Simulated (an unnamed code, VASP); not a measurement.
Two plane-wave programs on MgSe

```
CELL_PARAMETERS angstrom
-0.03166 2.96655 2.96655
2.96655 -0.03166 2.96655
2.96655 2.96655 -0.03166
ATOMIC_POSITIONS crystal
Mg 0.99897 0.99897 0.99897
Se 0.25103 0.25103 0.25103
```

Change from the starting cell: strained cell.

Alike in both runs: functional PBEsol; k mesh 6 × 6 × 6; occupations gaussian, width 0.02 eV; no spin polarisation.

The unnamed code relaxed the structure, and its values are those at the end. VASP's run is a single point on that final structure, the one shown.

|  | VASP | unnamed code |
| --- | --- | --- |
| version | VASP 6.6.1 | unnamed code |
| potentials or method | VASP PAW PBE potentials, release 64 (Mg, Se), cutoff 600 eV | scalar-relativistic, plane waves, PAW |
| valence electrons in the cell | 8 | 26 |

The unnamed code gave:

```
gap on the k mesh at the Fermi level (eV) : 2.40
least direct gap on the mesh (eV)         : 2.40
pressure (GPa)                            : -0.6
```

**Question.** What did VASP give for the same quantities?

**Answer.** gap on the k mesh at the Fermi level (eV): 2.40; least direct gap on the mesh (eV): 2.40; pressure (GPa): -0.7.

VASP's potentials were made for PBE, not for PBEsol, and the unnamed code warns of the same on its side. VASP's potentials hold 8 valence electrons a cell and the unnamed code's 26, so a difference there can come from the potentials and not from the codes. The unnamed code's warnings: stress scf threshold loose.

Cost of the runs:

- unnamed code: 3.2 s of wall time on 4 threads of an Intel Xeon Platinum 8559C (Emerald Rapids), started by `dft run input.yaml --threads 4 --pin off --max-ram 10240MiB --backend cpu --events-out ev --progress --plain --runs-dir out`.

Each time is that of a single run on a shared host, so it is rough. The unnamed code's time covers its whole relaxation, of 3 steps. The unnamed code was a development build. These times show the scale of the cost.
